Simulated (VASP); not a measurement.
Runs of VASP 6.6.1 on Al. The structure is that of space group Pm-3m (No. 221), or close to it. The cells are those of the table. 

```tsv
task	cell	k mesh	cutoff (eV)	gap on the mesh (eV)	pressure (GPa)
relaxation of cell and atoms	relaxed from a = 3.912 Å, 3 atoms	10 × 10 × 10	600	none	0.1
single point	a = 4.026 Å, 3 atoms	4 × 4 × 4	500	none	-4.8
single point	a = 3.915 Å, 3 atoms	10 × 10 × 10	520	none	0.0
relaxation of cell and atoms	relaxed from a = 4.026 Å, 3 atoms	6 × 6 × 6	500	none	0.0
single point	a = 3.912 Å, 3 atoms	6 × 6 × 6	500	none	(a)
```

Alike in all rows: level PBE; potentials or basis VASP PAW PBE potentials, release 64 (Al); no spin polarisation; smearing gaussian 0.1 eV.

Question: Fill in the values left out.

Answer: (a) -0.1.

Caveats: some runs use coarse meshes; the relaxation stopped at its first step, so nothing moved (some runs).

A gap of «none» marks levels without a gap at the run's occupations.

Cost: 5 timed runs behind this (inputs of 3 atoms) needed 5.3 to 34 s of wall time each (median 18 s), on one MPI rank of Intel Xeon 8259CL or Intel Xeon Platinum 8488C (Sapphire Rapids). The hosts were shared with other jobs, which can slow a run.
